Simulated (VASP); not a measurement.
The system is GeSe.

```
CELL_PARAMETERS angstrom
11.01030 0.00000 0.00000
0.00000 3.80433 0.00000
0.00000 0.00000 4.53638
ATOMIC_POSITIONS crystal
Ge 0.12544 0.75000 0.88603
Ge 0.62544 0.75000 0.61397
Ge 0.37456 0.25000 0.38603
Ge 0.87456 0.25000 0.11397
Se 0.85161 0.75000 0.48780
Se 0.35161 0.75000 0.01220
Se 0.64839 0.25000 0.98780
Se 0.14839 0.25000 0.51220
```

Base run:

- Program: VASP 6.6.1
- Functional: PBE
- Potentials or basis: VASP PAW PBE potentials, release 64 (Ge_d, Se)
- Cutoff: 500 eV
- k mesh: 2 × 6 × 6
- Occupations: gaussian, width 0.01 eV
- Spin: no spin polarisation

Its results: band gap on the k mesh 0.82 eV; pressure 2.3 GPa; largest force 0.286 eV/Å.

Question: The run is repeated on the same cell with these changes: functional from PBE to LDA; potentials or basis from VASP PAW PBE potentials, release 64 (Ge_d, Se) to VASP PAW LDA potentials, release 64 (Ge_d, Se). What comes out?

Answer: Band gap on the k mesh 0.75 eV; pressure -2.2 GPa; largest force 0.073 eV/Å.

A k mesh can miss the band edges.

Wall time of the runs with 8 atoms in the input: PBE single point, 3.9 min; LDA single point, 4 min. They ran on one MPI rank of virtual AMD Turin. Launch command: `mpirun -np 1 vasp_std > vasp.out`. Each time covers all that its run computed. The hosts were shared with other jobs.
